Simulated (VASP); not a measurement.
## C: single point with PBE

The system is C.

```xyz
1
Lattice="-1.1601 1.1601 1.1601 1.1601 -1.1601 1.1601 1.1601 1.1601 -1.1601" Properties=species:S:1:pos:R:3 pbc="T T T"
C     0.0000    0.0000    0.0000
```

This cell differs from its parent crystal: volume scaled by 0.9405.

```json
{
 "Program": "VASP 6.6.1",
 "Task": "single point",
 "Functional": "PBE",
 "Potentials or basis": "VASP PAW PBE potentials, release 64 (C)",
 "Cutoff": "520 eV",
 "k mesh": "16 × 16 × 16",
 "Occupations": "fermi-dirac, width 0.03 eV",
 "Spin": "no spin polarisation"
}
```

```json
{"Pressure": "13.4 GPa", "Band gap on the k mesh": "zero (band 2 reaches 19.17 eV, above the bottom of band 3 at 4.13 eV)"}
```

Levels at points of the mesh, in eV from the Fermi level:
| k point | band 1 | band 2 | band 3 | band 4 | band 5 | band 6 |
| --- | --- | --- | --- | --- | --- | --- |
| (0.00, 0.00, 0.00) | -20.51 | 9.75 | 9.75 | 9.75 | 34.35 | 34.35 |
| (0.50, 0.00, 0.00) | -9.48 | -8.70 | 4.73 | 8.19 | 22.66 | 23.42 |
| (0.50, 0.50, 0.50) | -1.69 | -1.69 | -1.69 | 1.42 | 12.05 | 12.05 |

It took 7.2 s on 1 thread of AMD EPYC 7R13, with other jobs on the host, peak memory 0.08 GiB.
